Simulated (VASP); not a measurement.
# Cu in VASP: single point with r2SCAN

Aim: the single point of Cu with r2SCAN.

Everything below comes from runs of VASP 6.6.1. Logs are shortened: lines on timing, memory, paths and dates and some standing lists are left out, and cuts for length are marked.

## (1) The cell of the first run

The cell holds a slab with vacuum, 15 atoms: a = 2.556 Å, b = 2.556 Å, c = 45.218 Å, α = 90.00°, β = 90.00°, γ = 120.00°.

## (2) Single point, r2SCAN

The input, POSCAR:

```
Cu
1.0
    2.5560000000      0.0000000000      0.0000000000
   -1.2780000000      2.2135609321      0.0000000000
    0.0000000000      0.0000000000     45.2180000000
Cu
15
Direct
    0.0000000000      0.0000000000      0.1769206953
    0.3333333333      0.6666666667      0.2230748817
    0.6666666667      0.3333333333      0.2692290681
    0.0000000000      0.0000000000      0.3153832545
    0.3333333333      0.6666666667      0.3615374408
    0.6666666667      0.3333333333      0.4076916272
    0.0000000000      0.0000000000      0.4538458136
    0.3333333333      0.6666666667      0.5000000000
    0.6666666667      0.3333333333      0.5461541864
    0.0000000000      0.0000000000      0.5923083728
    0.3333333333      0.6666666667      0.6384625592
    0.6666666667      0.3333333333      0.6846167455
    0.0000000000      0.0000000000      0.7307709319
    0.3333333333      0.6666666667      0.7769251183
    0.6666666667      0.3333333333      0.8230793047
```

The input, INCAR.step1:

```
PREC = Accurate ; ENCUT = 520
ISMEAR = 0 ; SIGMA = 0.05
LREAL = Auto ; LASPH = True
NELM = 60 ; LDIPOL = True
IDIPOL = 3 ; DIPOL = 0.5 0.5 0.500
NBANDS = 96 ; GGA = PE
ALGO = Normal ; EDIFF = 1E-4
LWAVE = True ; LCHARG = False
LUSENCCL = False
```

The input, INCAR.step2:

```
PREC = Accurate ; ENCUT = 520
EDIFF = 1E-6 ; ISMEAR = 0
SIGMA = 0.05 ; LREAL = Auto
LASPH = True ; NELM = 60
ALGO = Normal ; ISIF = 2
LWAVE = False ; LCHARG = False
LDIPOL = True ; IDIPOL = 3
DIPOL = 0.5 0.5 0.500 ; METAGGA = R2SCAN
LMIXTAU = True ; NBANDS = 96
ISTART = 1 ; LUSENCCL = False
```

The input, KPOINTS:

```
Automatic mesh
0
Gamma
  18 18 1
```

Potentials or basis: VASP PAW PBE potentials, release 64 (Cu).

Started as:

```
$ cat potpaw_PBE.64/Cu/POTCAR > POTCAR
$ cp INCAR.step1 INCAR
$ mpirun -np 1 vasp_std > vasp.out
$ cp INCAR.step2 INCAR
$ mpirun -np 1 vasp_std > vasp.out
```

OUTCAR:

```text
PREC = Accurate
   ENCUT = 520
   EDIFF = 1E-6
   ISMEAR = 0
   LREAL = Auto
   LASPH = True
   NELM = 60
   ISIF = 2
   METAGGA = R2SCAN
   ISTART = 1

 ion  position               nearest neighbor table
   1  0.000  0.000  0.177-   2 2.56   2 2.56   2 2.56
   2  0.333  0.667  0.223-   1 2.56   3 2.56   3 2.56   1 2.56   1 2.56   3 2.56
   3  0.667  0.333  0.269-   4 2.56   2 2.56   2 2.56   4 2.56   4 2.56   2 2.56
   4  0.000  0.000  0.315-   5 2.56   5 2.56   5 2.56   3 2.56   3 2.56   3 2.56
   5  0.333  0.667  0.362-   4 2.56   4 2.56   4 2.56   6 2.56   6 2.56   6 2.56
   6  0.667  0.333  0.408-   7 2.56   5 2.56   5 2.56   7 2.56   7 2.56   5 2.56
   7  0.000  0.000  0.454-   6 2.56   8 2.56   6 2.56   8 2.56   6 2.56   8 2.56
   8  0.333  0.667  0.500-   7 2.56   9 2.56   9 2.56   7 2.56   7 2.56   9 2.56
   9  0.667  0.333  0.546-  10 2.56   8 2.56   8 2.56  10 2.56  10 2.56   8 2.56
  10  0.000  0.000  0.592-   9 2.56  11 2.56   9 2.56  11 2.56   9 2.56  11 2.56
  11  0.333  0.667  0.638-  12 2.56  12 2.56  12 2.56  10 2.56  10 2.56  10 2.56
  12  0.667  0.333  0.685-  11 2.56  11 2.56  11 2.56  13 2.56  13 2.56  13 2.56
  13  0.000  0.000  0.731-  12 2.56  14 2.56  12 2.56  14 2.56  12 2.56  14 2.56
  14  0.333  0.667  0.777-  13 2.56  15 2.56  15 2.56  13 2.56  13 2.56  15 2.56
  15  0.667  0.333  0.823-  14 2.56  14 2.56  14 2.56

  LATTYP: Found a hexagonal cell.
 ALAT       =     2.5560000000
 C/A-ratio  =    17.6909233177

  Lattice vectors:

 A1 = (   2.5560000000,   0.0000000000,   0.0000000000)
 A2 = (  -1.2780000000,   2.2135609321,   0.0000000000)
 A3 = (   0.0000000000,   0.0000000000,  45.2180000000)

Analysis of symmetry for initial positions (statically):
=====================================================================
 Subroutine PRICEL returns:
 Original cell was already a primitive cell.

 Routine SETGRP: Setting up the symmetry group for a
 hexagonal supercell.

 Subroutine GETGRP returns: Found 12 space group operations
 (whereof  6 operations were pure point group operations)
 out of a pool of 24 trial point group operations.

The static configuration has the point symmetry C_3v.
 The point group associated with its full space group is D_3d.

Analysis of symmetry for dynamics (positions and initial velocities):
=====================================================================
 Subroutine PRICEL returns:
 Original cell was already a primitive cell.

 Routine SETGRP: Setting up the symmetry group for a
 hexagonal supercell.

 Subroutine GETGRP returns: Found 12 space group operations
[... 155 lines left out ...]
   METAGGA = R2SCAN    functional components
   LHFCALC =     F    Hartree Fock is set to
   AEXX    =    0.0000 exact exchange contribution
   IVDW    =     0    specifies the selected vdW correction
   LEPSILON=     F    determine dielectric tensor
   LRPA    =     F    only Hartree local field effects (RPA)
 non-spin polarized calculation
 Gauss-broadening in eV      SIGMA  =   0.05
  energy-cutoff  :      520.00
  volume of cell :      255.84
 maximum number of plane-waves:      6937
 NGX is ok and might be reduce to    20

 number of electron     165.0000006 magnetization

 dipolmoment           0.000000      0.000000     -0.000008 electrons x Angstroem

 Free energy of the ion-electron system (eV)
  ---------------------------------------------------
  ext. energy  EPLUGINS =         0.00000000
  ---------------------------------------------------
  free energy    TOTEN  =      -161.26850999 eV

  energy without entropy =     -161.26405366  energy(sigma->0) =     -161.26628183

 E-fermi :   3.6589     XC(G=0):  -9.8758

 val. band max:        3.6437841481   @ k =   0.2778   0.1667   0.0000
 cond. band min:       3.6641822213   @ k =   0.2222   0.2222   0.0000
 fundamental gap:      0.0203980732
 Fermi energy:         3.6588554051

 k-point     1 :       0.0000    0.0000    0.0000
  band No.  band energies     occupation
      1      -5.9618      2.00000
      2      -5.8400      2.00000
      3      -5.6396      2.00000
      4      -5.3676      2.00000
      5      -5.0311      2.00000
      6      -4.6214      2.00000
[... 2317 lines left out ...]
     93       8.4407      0.00000
     94       8.7880      0.00000

 [... further k-points ...]

 [bands above 94 left out]

------------------------ aborting loop because EDIFF is reached ----------------------------------------

 vacuum level on the upper side and lower side of the slab       (xc-potential included)        -0.105        -0.108

  FORCE on cell =-STRESS in cart. coord.  units (eV):
  Direction    XX          YY          ZZ          XY          YZ          ZX
  --------------------------------------------------------------------------------------
  -------------------------------------------------------------------------------------
  Total       -5.7884827     -5.7884827     -5.3728553      0.0000000     -0.0000000      0.0000000
  in kB      -36.2503033    -36.2503033    -33.6474414      0.0000000     -0.0000000      0.0000000
  external PRESSURE =     -35.3826827 kB  Pullay stress =       0.0000000 kB

 VOLUME and BASIS-vectors are now :
 -----------------------------------------------------------------------------
  energy-cutoff  :      520.00
  volume of cell :      255.84
      direct lattice vectors                 reciprocal lattice vectors
     2.556000000  0.000000000  0.000000000     0.391236307  0.225880387 -0.000000000
    -1.278000000  2.213560932  0.000000000     0.000000000  0.451760774  0.000000000
     0.000000000  0.000000000 45.218000000     0.000000000 -0.000000000  0.022115087

 POSITION                                       TOTAL-FORCE (eV/Angst)
 -----------------------------------------------------------------------------------
      0.00000      0.00000      8.00000         0.000000      0.000000      0.259173
     -0.00000      1.47571     10.08700         0.000000     -0.000000     -0.036426
      1.27800      0.73785     12.17400         0.000000     -0.000000     -0.021560
      0.00000      0.00000     14.26100        -0.000000     -0.000000     -0.018572
     -0.00000      1.47571     16.34800         0.000000     -0.000000      0.002718
      1.27800      0.73785     18.43500        -0.000000      0.000000      0.009145
      0.00000      0.00000     20.52200        -0.000000      0.000000     -0.003330
     -0.00000      1.47571     22.60900        -0.000000      0.000000      0.000000
      1.27800      0.73785     24.69600         0.000000     -0.000000      0.003330
      0.00000      0.00000     26.78300         0.000000      0.000000     -0.009145
     -0.00000      1.47571     28.87000        -0.000000      0.000000     -0.002718
      1.27800      0.73785     30.95700         0.000000      0.000000      0.018572
      0.00000      0.00000     33.04400         0.000000      0.000000      0.021560
     -0.00000      1.47571     35.13100         0.000000      0.000000      0.036426
      1.27800      0.73785     37.21800        -0.000000      0.000000     -0.259173
 -----------------------------------------------------------------------------------
    total drift:                               -0.000001      0.000001     -0.002512

  FREE ENERGIE OF THE ION-ELECTRON SYSTEM (eV)
  ---------------------------------------------------
  free  energy   TOTEN  =      -161.2685099940 eV

  energy  without entropy=     -161.2640536618  energy(sigma->0) =     -161.26628183

 vacuum level on the upper side and lower side of the slab         8.397         8.396
```

Run time: 30 min. Hardware: 1 × NVIDIA H100 80GB with 1 thread of AMD EPYC 7R13 (Zen 3), shared host; peak memory 1.8 GiB.

What came out:

```
Free energy            : -161.2685 eV
Largest force          : 0.259 eV/Å
Band gap on the k mesh : zero (an odd number of electrons rules out a gap without spin polarisation)
```

Forces on the atoms (eV/Å):
```
Cu   0.000  0.000  0.259
Cu   0.000  0.000 -0.036
Cu   0.000  0.000 -0.022
Cu   0.000  0.000 -0.019
Cu   0.000  0.000  0.003
Cu   0.000  0.000  0.009
Cu   0.000  0.000 -0.003
Cu   0.000  0.000  0.000
Cu   0.000  0.000  0.003
Cu   0.000  0.000 -0.009
Cu   0.000  0.000 -0.003
Cu   0.000  0.000  0.019
Cu   0.000  0.000  0.022
Cu   0.000  0.000  0.036
Cu   0.000  0.000 -0.259
```

Caveat: the PAW data sets were made with another functional, which shifts forces and pressure a little.

The gap in the log of VASP goes by the Fermi energy; the results here count the filled bands.